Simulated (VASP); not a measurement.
Here is a VASP 6.6.1 calculation.

File INCAR:

```
  PREC = Accurate
  ENCUT = 520
  EDIFF = 1E-6
  ISMEAR = 0
  SIGMA = 0.1
  LREAL = False
  LASPH = True
  NELM = 80
  ALGO = Normal
  ISIF = 2
  LWAVE = False
  LCHARG = True
  GGA = PE
  LELF = True
  LVHAR = True
  NBANDS = 38
```

File KPOINTS:

```
regular mesh
0
Gamma
  10 10 4
```

Contents of POSCAR:

```
MnBiW2N
1.0
    2.9906569666      0.0000000000      0.0000000000
    0.0000000000      2.9906569666      0.0000000000
    0.0000000000      0.0000000000      9.1957966233
Mn Bi W N
1 1 2 1
Direct
    0.0000000000      0.0000000000      0.5518347027
    0.0000000000      0.0000000000      0.9556638684
    0.5000000000      0.5000000000      0.7051356083
    0.5000000000      0.5000000000      0.3665721142
    0.0000000000      0.0000000000      0.3413113862
```

Potentials or basis: VASP PAW PBE potentials, release 64 (Mn_pv, Bi_d, W_sv, N).

Launch:

```bash
$ cat potpaw_PBE.64/Mn_pv/POTCAR potpaw_PBE.64/Bi_d/POTCAR potpaw_PBE.64/W_sv/POTCAR potpaw_PBE.64/N/POTCAR > POTCAR
$ mpirun -np 1 vasp_std > vasp.out
```

(1) What does it give for the largest force?

(2) What does it give for the pressure?

(3) Predict the band gap on the k mesh.

Results:

(1) 0.067 eV/Å.

(2) 0.3 GPa.

(3) zero (an odd number of electrons rules out a gap without spin polarisation).

Caveat: spin-orbit coupling is left out, which moves the levels of the heavy elements; the run has no spin polarisation.

Time and hardware: the PBE single point behind this (5 atoms in its input) took 88 s (wall time) on one MPI rank of Intel Xeon 6975P-C (Granite Rapids). The host was shared with other jobs.
